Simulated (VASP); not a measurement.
Ga3BSb2, 6 atoms in the cell. The structure is trigonal, space group P-3m1 (No. 164). The conventional cell has a = 5.091 Å, b = 5.091 Å, c = 6.072 Å, α = 90.00°, β = 90.00°, γ = 120.00°. Ga (site symmetry 3m) has 5 Sb at 2.95 to 3.07 Å and 3 B at 3.25 Å and 6 Ga at 3.37 to 4.04 Å within 4.1 Å. Within 4.0 Å of Ga (site symmetry -3m) lie 2 B at 3.04 Å and 6 Sb at 3.26 Å and 6 Ga at 3.37 Å. B (site symmetry -3m) has 8 Ga at 3.04 to 3.25 Å and 6 Sb at 3.36 Å within 4.0 Å. Sb (site symmetry 3m) has 8 Ga at 2.95 to 3.26 Å and 3 B at 3.36 Å within 3.9 Å. The cell was generated, and may not be a known phase.

| Property | Result |
| --- | --- |
| Program | VASP 6.6.1 |
| Task | single point |
| Functional | PBE |
| Potentials or basis | VASP PAW PBE potentials, release 64 (Ga_d, B, Sb) |
| Cutoff | 520 eV |
| k mesh | 6 × 6 × 4 |
| Occupations | gaussian, width 0.1 eV |
| Spin | no spin polarisation |
| Dipole correction | no |
| Further INCAR settings | ALGO = Normal; EDIFF = 1e-07; NBANDS = 35 |

Potentials or basis: VASP PAW PBE potentials, release 64 (Ga_d, B, Sb).

Launch:

```console
$ cat potpaw_PBE.64/Ga_d/POTCAR potpaw_PBE.64/B/POTCAR potpaw_PBE.64/Sb/POTCAR > POTCAR
$ mpirun -np 1 vasp_std > vasp.out
```

Hardware: 1 thread of Intel(R) Xeon(R) 6975P-C (Granite Rapids) (shared host).

Task: Estimate the wall time of this run.

Result: It took 74 s on 1 thread of Intel(R) Xeon(R) 6975P-C (Granite Rapids) (shared host), peak memory 0.32 GiB. Counts: scf iterations 15, k points 24.
